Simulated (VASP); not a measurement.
Here is a VASP 6.6.1 calculation.

INCAR

```
SYSTEM = Zr9O16
PREC = Accurate ; ENCUT = 520
EDIFF = 1E-6 ; ISMEAR = 0
SIGMA = 0.05 ; LREAL = .FALSE.
LASPH = .TRUE. ; NELM = 120
ALGO = Normal ; ISIF = 2
LWAVE = .FALSE. ; LCHARG = .FALSE.
GGA = CA ; NBANDS = 120
GGA_COMPAT = .FALSE. ; NELMDL = -8
```

KPOINTS

```
Automatic mesh
0
G
  2 2 1
  0 0 0
```

POSCAR

```
Zr9O16
1.0
    7.2003370000      0.0000000000      0.0000000000
    0.0000000000      5.2251560000      0.0000000000
    0.0000000000      0.0000000000     17.4002530000
Zr O
9 16
Direct
    0.0000000000      0.0000000000      0.0574704287
    0.2509761696      0.5128459323      0.1468115435
    0.0149965203      0.0330275307      0.2616446439
    0.2839467097      0.5556714479      0.3477124729
    0.5000000694      0.0000000000      0.0574704287
    0.7506370882      0.5113129637      0.1459403493
    0.4971802014      0.0565768754      0.2710134732
    0.7491317420      0.5599673962      0.3429212207
    0.1068040288      0.0520480154      0.4359987754
    0.2499999653      0.3017749135      0.0574704287
    0.2499999653      0.8017749135      0.0574704287
   -0.0004748389      0.7205884379      0.1513555579
    0.0017442239      0.2063461837      0.1545114315
    0.2448928432      0.3160257799      0.2556398462
    0.2569097808      0.8153507761      0.2519812787
    0.0013111886      0.7778606036      0.3712720154
   -0.0194726997      0.2840745807      0.3675374720
    0.7500000347      0.3017749135      0.0574704287
    0.7500000347      0.8017749135      0.0574704287
    0.5021556630      0.7027901177      0.1456886288
    0.4997327208      0.1934554681      0.1565904243
    0.7531111391      0.3245734673      0.2541843501
    0.7533394618      0.8365964576      0.2598433483
    0.5103572236      0.7830254255      0.3613685387
    0.5119311777      0.3138137885      0.3590571355
```

Potentials or basis: VASP PAW LDA potentials, release 64 (Zr_sv, O).

The run is started by

```console
$ cat potpaw_LDA.64/Zr_sv/POTCAR potpaw_LDA.64/O/POTCAR > POTCAR
$ mpirun -np 1 vasp_std > vasp.out
```

Estimate the largest force.

3.988 eV/Å.

Estimate the band gap on the k mesh.

0.17 eV (least direct gap 0.26 eV).

Forces on the atoms (eV/Å):
```
Zr   0.040  0.682  3.640
Zr  -0.016  0.021  0.122
Zr  -0.003 -0.044 -0.028
Zr   0.139 -0.020  0.135
Zr  -0.067  0.539  3.951
Zr   0.020  0.069  0.109
Zr   0.096 -0.005 -0.041
Zr   0.038  0.001  0.081
Zr  -0.648  0.003  0.448
O    0.101 -2.023 -2.373
O   -0.222  1.258 -1.562
O    0.025  0.044  0.052
O    0.031  0.066  0.016
O   -0.020 -0.033  0.059
O    0.040  0.037  0.079
O   -0.050 -0.054 -0.071
O   -0.142  0.111 -0.090
O    0.005 -2.146 -2.478
O    0.327  1.357 -1.727
O   -0.020  0.021  0.022
O   -0.016  0.042  0.022
O    0.020 -0.064 -0.123
O    0.028  0.037 -0.114
O    0.134  0.047 -0.067
O    0.161  0.051 -0.063
```

Caveat: the k points lie up to 0.60 Å⁻¹ apart; there is no dipole correction, which matters where the two faces differ.

The LDA single point behind this (25 atoms in its input) took 12 min on one MPI rank of AMD EPYC 9755. The host was shared with other jobs, which can slow a run.
